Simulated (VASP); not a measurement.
Crystal: GaAs.

```
CELL_PARAMETERS angstrom
3.26000 0.00000 0.00000
0.00000 3.26000 0.00000
0.00000 0.00000 3.26000
ATOMIC_POSITIONS crystal
Ga 0.00000 0.00000 0.00000
As 0.50000 0.50000 0.50000
```

- Program: VASP 6.6.1
- Task: relaxation of cell and atoms
- Functional: PBE
- Potentials or basis: VASP PAW PBE potentials, release 64 (Ga_d, As)
- Cutoff: 500 eV
- k mesh: 7 × 7 × 7
- Occupations: fermi-dirac, width 0.01 eV
- Spin: no spin polarisation

At the start: pressure 7.1 GPa; volume 17.32 Å³/atom.

Problem. Where does the relaxation end?

Solution. Over 3 steps the energy falls by 37.5 meV/atom and the volume is 19.18 Å³/atom (+10.7 %); space group Pm-3m (No. 221, to 0.05 Å).

Step by step:
```
step  energy change (eV)  largest force (eV/Å)  pressure (GPa)  volume (Å³)
   1              0.0000                0.0000            7.06        34.65
   2             -0.0747                0.0000           -0.36        38.61
   3             -0.0749                0.0000            0.09        38.35
```

Final structure:
```
Ga As
1.0
     3.37233    0.00000    0.00000
     0.00000    3.37233    0.00000
     0.00000    0.00000    3.37233
Ga As
1 1
Direct
  0.00000 0.00000 0.00000
  0.50000 0.50000 0.50000
```

Run time: the PBE cell relaxation behind this (2 atoms in its input) took 12 s (wall time) on one MPI rank of Intel Xeon Platinum 8488C (Sapphire Rapids). Command: `mpirun -np 1 vasp_std > vasp.out`. The host was shared, so the time is rough.
